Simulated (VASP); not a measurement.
Wanted: the native input for a VASP 6.6.1 run.

* Task: relaxation of shape and atoms at fixed volume
* Functional: LDA
* Potentials or basis: VASP PAW LDA potentials, release 64 (B, N)
* Cutoff: 600 eV
* k mesh: 12 × 12 × 6
* Occupations: gaussian, width 0.02 eV
* Spin: no spin polarisation
* Dipole correction: no
* Further INCAR settings: ALGO = Normal; EDIFF = 1e-07; IBRION = 2; EDIFFG = -0.01; NSW = 50; ISIF = 4

The structure of BN lies in POSCAR:

```
BN
1.0
    2.4971909876      0.0000000000      0.0000000000
   -1.2485954938      2.1626308334      0.0000000000
    0.0000000000      0.0000000000      4.1322473571
B N
2 2
Direct
    0.6666666667      0.3333333333      0.9997116889
    0.3333333333      0.6666666667      0.4997116889
    0.6666666667      0.3333333333      0.6252883111
    0.3333333333      0.6666666667      0.1252883111
```

These files were run (other wordings do the same):

INCAR

```
SYSTEM = BN
PREC     = Accurate       ! precision mode
ENCUT    = 600            ! plane-wave cutoff, eV
EDIFF    = 1E-7           ! SCF threshold, eV
ISMEAR   = 0              ! smearing method
SIGMA    = 0.02           ! smearing width, eV
LREAL    = .FALSE.        ! projectors in reciprocal space
LASPH    = .TRUE.         ! aspherical terms in the spheres
NELM     = 120            ! most SCF steps
ALGO     = Normal         ! electronic algorithm
ISIF     = 4              ! what is computed and relaxed
LWAVE    = .FALSE.        ! write WAVECAR
LCHARG   = .FALSE.        ! write CHGCAR
IBRION   = 2              ! ionic algorithm
NSW      = 50             ! ionic steps
EDIFFG   = -0.01          ! ionic threshold
GGA_COMPAT= .FALSE.      
NELMIN   = 4
```

KPOINTS

```
regular mesh
0
G
  12 12 6
  0 0 0
```

Potentials or basis: VASP PAW LDA potentials, release 64 (B, N).

The run is started by

```sh
$ cat potpaw_LDA.64/B/POTCAR potpaw_LDA.64/N/POTCAR > POTCAR
$ mpirun -np 1 vasp_std > vasp.out
```

Results of the run:

| Item | Value |
| --- | --- |
| Energy gained by relaxing | 0.0 meV/atom |
| Ionic steps | 3 |
| Pressure after relaxing | 14.0 GPa |
| Band gap on the k mesh | 4.83 eV (least direct gap 8.41 eV) |

Run time: 26 s on 1 thread of Intel Xeon 8481C (shared host), peak memory 0.14 GiB.
